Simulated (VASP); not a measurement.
A run of VASP 6.6.1:

INCAR

```
PREC     = Accurate       # precision mode
ENCUT    = 400            # plane-wave cutoff, eV
EDIFF    = 1E-6           # SCF threshold, eV
ISMEAR   = 0              # smearing method
SIGMA    = 0.1            # smearing width, eV
LREAL    = F              # projectors in reciprocal space
LASPH    = T              # aspherical terms in the spheres
NELM     = 120            # most SCF steps
ALGO     = Normal         # electronic algorithm
ISIF     = 2              # what is computed and relaxed
LWAVE    = F              # write WAVECAR
LCHARG   = T              # write CHGCAR
LDIPOL   = T            
IDIPOL   = 3            
DIPOL    = 0.5 0.5 0.500
GGA      = PE             # functional
IVDW     = 12             # dispersion correction
LELF     = T              # ELF
LVHAR    = T            
LVACPOTAV= T            
NBANDS   = 18             # bands
GGA_COMPAT= F            
NELMDL   = -8
```

KPOINTS

```
regular mesh
0
Gamma
  15 15 1
```

File POSCAR:

```
TaS2
1.0
    3.4330000000      0.0000000000      0.0000000000
   -1.7165000000      2.9730652112      0.0000000000
    0.0000000000      0.0000000000     32.1803051422
S Ta
2 1
Direct
    0.6666666667      0.3333333333      0.4512279330
    0.3333333333      0.6666666667      0.5487720670
    0.0000000000      0.0000000000      0.5000000000
```

Potentials or basis: VASP PAW PBE potentials, release 64 (S, Ta_pv).

Run with:

```console
$ cat potpaw_PBE.64/S/POTCAR potpaw_PBE.64/Ta_pv/POTCAR > POTCAR
$ mpirun -np 1 vasp_std > vasp.out
```

Hardware: 1 thread of Intel Xeon 8481C, on a shared host.

Q: Estimate the wall time of this run.

A: Run time: 3.3 min on 1 thread of Intel Xeon 8481C, on a shared host, peak memory 0.38 GiB. Counts: scf iterations 25, k points 27.
